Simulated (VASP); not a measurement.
# As in VASP: single point with LDA

Aim: the single point of As with LDA.

Everything below comes from runs of VASP 6.6.1. Logs are shortened: lines on timing, memory, paths and dates and some standing lists are left out, and cuts for length are marked.

## Step 1: The cell of the first run

The cell holds a sheet with vacuum, 2 atoms: a = 3.513 Å, b = 3.513 Å, c = 26.600 Å, α = 90.00°, β = 90.00°, γ = 120.00°.

## Step 2: Single point, LDA

Contents of INCAR:

```
ALGO     = Normal         # electronic algorithm
DIPOL    = 0.5 0.5 0.289
EDIFF    = 1E-6           # SCF threshold, eV
ENCUT    = 400            # plane-wave cutoff, eV
GGA_COMPAT= False        
IDIPOL   = 3            
ISIF     = 2              # what is computed and relaxed
ISMEAR   = 0              # smearing method
LASPH    = True           # aspherical terms in the spheres
LCHARG   = True           # write CHGCAR
LDIPOL   = True         
LELF     = True           # ELF
LREAL    = False          # projectors in reciprocal space
LVACPOTAV= True         
LVHAR    = True         
LWAVE    = False          # write WAVECAR
NBANDS   = 12             # bands
NELM     = 120            # most SCF steps
NELMDL   = -8           
PREC     = Accurate       # precision mode
SIGMA    = 0.03           # smearing width, eV
```

Contents of KPOINTS:

```
k-points
0
Gamma
  12 12 1
```

Contents of POSCAR:

```
As
1.0
    3.5128967817      0.0000000000      0.0000000000
   -1.7564483909      3.0422578538      0.0000000000
    0.0000000000      0.0000000000     26.6000000028
As
2
Direct
    0.3333333333      0.6666666667      0.2634995684
    0.6666666667      0.3333333333      0.3154477999
```

Potentials or basis: VASP PAW LDA potentials, release 64 (As).

Run with:

```
$ cat potpaw_LDA.64/As/POTCAR > POTCAR
$ mpirun -np 1 vasp_std > vasp.out
```

OUTCAR:

```text
EDIFF = 1E-6
   ENCUT = 400
   ISIF = 2
   ISMEAR = 0
   LASPH = True
   LREAL = False
   NELM = 120
   NELMDL = -8
   PREC = Accurate

 ion  position               nearest neighbor table
   1  0.333  0.667  0.263-   2 2.45   2 2.45   2 2.45
   2  0.667  0.333  0.315-   1 2.45   1 2.45   1 2.45

  LATTYP: Found a hexagonal cell.
 ALAT       =     3.5128967817
 C/A-ratio  =     7.5720983723

  Lattice vectors:

 A1 = (   3.5128967817,   0.0000000000,   0.0000000000)
 A2 = (  -1.7564483909,   3.0422578538,   0.0000000000)
 A3 = (   0.0000000000,   0.0000000000,  26.6000000028)

Analysis of symmetry for initial positions (statically):
=====================================================================
 Subroutine PRICEL returns:
 Original cell was already a primitive cell.

 Routine SETGRP: Setting up the symmetry group for a
 hexagonal supercell.

 Subroutine GETGRP returns: Found 12 space group operations
 (whereof  6 operations were pure point group operations)
 out of a pool of 24 trial point group operations.

The static configuration has the point symmetry C_3v.
 The point group associated with its full space group is D_3d.

Analysis of symmetry for dynamics (positions and initial velocities):
=====================================================================
 Subroutine PRICEL returns:
 Original cell was already a primitive cell.

 Routine SETGRP: Setting up the symmetry group for a
 hexagonal supercell.

 Subroutine GETGRP returns: Found 12 space group operations
 (whereof  6 operations were pure point group operations)
 out of a pool of 24 trial point group operations.

The dynamic configuration has the point symmetry C_3v.
 The point group associated with its full space group is D_3d.

 Subroutine INISYM returns: Found 12 space group operations
 (whereof  6 operations are pure point group operations),
 and found     1 'primitive' translations

----------------------------------------------------------------------------------------

                                     Primitive cell

  volume of cell :     284.2779

  direct lattice vectors                    reciprocal lattice vectors
     3.512896782  0.000000000  0.000000000     0.284665352  0.164351618  0.000000000
    -1.756448391  3.042257854  0.000000000     0.000000000  0.328703236  0.000000000
     0.000000000  0.000000000 26.600000003     0.000000000  0.000000000  0.037593985

  length of vectors
     3.512896782  3.512896782 26.600000003     0.328703236  0.328703236  0.037593985

  position of ions in fractional coordinates (direct lattice)
     0.333333333  0.666666667  0.263499568
[... 88 lines left out ...]
   EFERMI_NEDOS =   21; number of points for ismear=-14 and -15
   IALGO  =     38    algorithm
   IMIX   =      4    mixing-type and parameters
     AMIX     =   0.40;   BMIX     =  1.00
     AMIX_MAG =   1.60;   BMIX_MAG =  1.00
  volume/ion in A,a.u.               =     142.14       959.20
  Fermi-wavevector in a.u.,A,eV,Ry     =   0.536406  1.013661  3.914827  0.287732
  Thomas-Fermi vector in A             =   1.561711
   LORBIT       =      0    0 simple, 1 ext, 2 COOP (PROOUT), +10 PAW based schemes
   GGA     = CA    functional components
   LHFCALC =     F    Hartree Fock is set to
   AEXX    =    0.0000 exact exchange contribution
   IVDW    =     0    specifies the selected vdW correction
   LEPSILON=     F    determine dielectric tensor
   LRPA    =     F    only Hartree local field effects (RPA)
 non-spin polarized calculation
 Gauss-broadening in eV      SIGMA  =   0.03
  energy-cutoff  :      400.00
  volume of cell :      284.28
 maximum number of plane-waves:      5188
 NGX is ok and might be reduce to    24

 dipolmoment           0.000000      0.000000     -0.000005 electrons x Angstroem

 number of electron      10.0000003 magnetization

 dipolmoment           0.000000      0.000000      0.000001 electrons x Angstroem

 Free energy of the ion-electron system (eV)
  ---------------------------------------------------
  ext. energy  EPLUGINS =         0.00000000
  ---------------------------------------------------
  free energy    TOTEN  =       -10.46054640 eV

  energy without entropy =      -10.46054640  energy(sigma->0) =      -10.46054640

 E-fermi :  -3.7949     XC(G=0):  -2.0591

 val. band max:       -3.9720672215   @ k =   0.0000   0.0000   0.0000
 cond. band min:      -2.5406795355   @ k =   0.3333  -0.0000   0.0000
 fundamental gap:      1.4313876860
 Fermi energy:        -3.7948951831

 k-point     1 :       0.0000    0.0000    0.0000
  band No.  band energies     occupation
      1     -18.0607      2.00000
      2     -11.3747      2.00000
      3      -4.8030      2.00000
      4      -3.9721      2.00000
      5      -3.9721      2.00000
      6      -1.8575      0.00000
      7      -0.3822      0.00000
      8      -0.3822      0.00000
      9       0.9058      0.00000
     10       1.2583      0.00000
     11       1.6751      0.00000
     12       1.9472      0.00000
[... 256 lines left out ...]
 k-point    19 :       0.3333    0.3333    0.0000
  band No.  band energies     occupation
      1     -14.2036      2.00000
      2     -14.2036      2.00000
      3      -8.7978      2.00000
      4      -6.1533      2.00000
      5      -6.1533      2.00000
      6      -2.2458      0.00000
      7       0.5995      0.00000
      8       0.5995      0.00000
      9       4.0022      0.00000
     10       5.1117      0.00000
     11       5.1117      0.00000
     12       5.8836      0.00000

------------------------ aborting loop because EDIFF is reached ----------------------------------------

  FORCE on cell =-STRESS in cart. coord.  units (eV):
  Direction    XX          YY          ZZ          XY          YZ          ZX
  --------------------------------------------------------------------------------------
  -------------------------------------------------------------------------------------
  Total        0.1231586      0.1231586      0.1736829     -0.0000000      0.0000000      0.0000000
  in kB        0.6941164      0.6941164      0.9788688     -0.0000000      0.0000000      0.0000000
  external PRESSURE =       0.7890339 kB  Pullay stress =       0.0000000 kB

 VOLUME and BASIS-vectors are now :
 -----------------------------------------------------------------------------
  energy-cutoff  :      400.00
  volume of cell :      284.28
      direct lattice vectors                 reciprocal lattice vectors
     3.512896782  0.000000000  0.000000000     0.284665352  0.164351618  0.000000000
    -1.756448391  3.042257854  0.000000000     0.000000000  0.328703236  0.000000000
     0.000000000  0.000000000 26.600000003     0.000000000  0.000000000  0.037593985

 POSITION                                       TOTAL-FORCE (eV/Angst)
 -----------------------------------------------------------------------------------
     -0.00000      2.02817      7.00909         0.000000      0.000000     -0.130992
      1.75645      1.01409      8.39091        -0.000000     -0.000000      0.130992
 -----------------------------------------------------------------------------------
    total drift:                               -0.000000     -0.000000      0.000015

  FREE ENERGIE OF THE ION-ELECTRON SYSTEM (eV)
  ---------------------------------------------------
  free  energy   TOTEN  =       -10.4605463980 eV

  energy  without entropy=      -10.4605463980  energy(sigma->0) =      -10.46054640

 vacuum level on the upper side and lower side of the slab         1.526         1.526
```

stdout:

```text
POSCAR found type information on POSCAR As
 POSCAR found :  1 types and       2 ions
 scaLAPACK will be used
 LDA part: xc-table for (Slater(with rela. corr.)+CA(PZ))
 , standard interpolation
 POSCAR, INCAR and KPOINTS ok, starting setup
 FFT: planning ... GRIDC
 FFT: planning ... GRID_SOFT
 FFT: planning ... GRID
 WAVECAR not read
 entering main loop
 -----------------------------------------------------------------------------
|                                                                             |
|           W    W    AA    RRRRR   N    N  II  N    N   GGGG   !!!           |
|           W    W   A  A   R    R  NN   N  II  NN   N  G    G  !!!           |
|           W    W  A    A  R    R  N N  N  II  N N  N  G       !!!           |
|           W WW W  AAAAAA  RRRRR   N  N N  II  N  N N  G  GGG   !            |
|           WW  WW  A    A  R   R   N   NN  II  N   NN  G    G                |
|           W    W  A    A  R    R  N    N  II  N    N   GGGG   !!!           |
|                                                                             |
|     Did not find any points to average over, which means that no vacuum     |
|     field-free region was found. Please increase the size of  your cell     |
|     in the dimension of the dipole correction to obtain accurate            |
|     workfunction values.                                                    |
|                                                                             |
 -----------------------------------------------------------------------------
```

Run time: 46 s. Hardware: 1 thread of Intel Xeon 8481C, shared host; peak memory 0.24 GiB.

What came out:

| Item | Value |
| --- | --- |
| Free energy | -10.4605 eV |
| Largest force | 0.131 eV/Å |
| Band gap on the k mesh | 1.43 eV (least direct gap 2.11 eV) |

Forces on the atoms (eV/Å):
```
As   0.000  0.000 -0.131
As   0.000  0.000  0.131
```
